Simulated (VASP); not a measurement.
Here is a VASP 6.6.1 calculation.

File INCAR:

```
SYSTEM = BN
PREC     = Accurate       ! precision mode
ENCUT    = 600            ! plane-wave cutoff, eV
EDIFF    = 1E-7           ! SCF threshold, eV
ISMEAR   = 0              ! smearing method
SIGMA    = 0.02           ! smearing width, eV
LREAL    = .False.        ! projectors in reciprocal space
LASPH    = .True.         ! aspherical terms in the spheres
NELM     = 120            ! most SCF steps
ALGO     = Normal         ! electronic algorithm
ISIF     = 3              ! what is computed and relaxed
LWAVE    = .False.        ! write WAVECAR
LCHARG   = .False.        ! write CHGCAR
GGA      = PE             ! functional
IVDW     = 12             ! dispersion correction
IBRION   = 2              ! ionic algorithm
NSW      = 100            ! ionic steps
EDIFFG   = -0.002         ! ionic threshold
GGA_COMPAT= .False.      
NELMIN   = 4
```

KPOINTS

```
Automatic mesh
0
Gamma
  12 12 6
  0 0 0
```

POSCAR

```
BN
1.0
    2.5539396000      0.0000000000      0.0000000000
   -1.2769698000      2.2117765700      0.0000000000
    0.0000000000      0.0000000000      4.2268550000
B N
2 2
Direct
    0.6666666700      0.3333333300      0.9997240000
    0.3333333300      0.6666666700      0.4997240000
    0.6666666700      0.3333333300      0.6252760000
    0.3333333300      0.6666666700      0.1252760000
```

Potentials or basis: VASP PAW PBE potentials, release 64 (B, N).

Launch:

```bash
$ cat potpaw_PBE.64/B/POTCAR potpaw_PBE.64/N/POTCAR > POTCAR
$ mpirun -np 1 vasp_std > vasp.out
```

What does it give for the relaxed volume?

5.88 Å³/atom.

Estimate the relaxed cell.

a = 2.542 Å, b = 2.542 Å, c = 4.203 Å, α = 90.00°, β = 90.00°, γ = 120.00°.

Predict the space group after relaxing (to 0.1 Å).

P6_3mc (No. 186).

Estimate the band gap on the k mesh.

5.18 eV (least direct gap 8.31 eV).

The path:
| step | energy change (eV) | largest force (eV/Å) | pressure (GPa) | volume (Å³) |
| --- | --- | --- | --- | --- |
| 1 | 0.0000 | 0.0158 | -5.67 | 23.88 |
| 2 | 0.0004 | 0.0420 | 6.14 | 23.15 |
| 3 | -0.0065 | 0.0124 | -0.01 | 23.52 |
| 4 | -0.0065 | 0.0130 | 0.10 | 23.51 |
| 5 | -0.0065 | 0.0144 | -0.09 | 23.52 |
| 6 | -0.0065 | 0.0002 | 0.01 | 23.52 |

A k mesh can miss the band edges.

The PBE+D3(BJ) cell relaxation behind this (4 atoms in its input) took 87 s (wall time) on one MPI rank of Intel Xeon 8481C. The host was shared, so the time is rough.
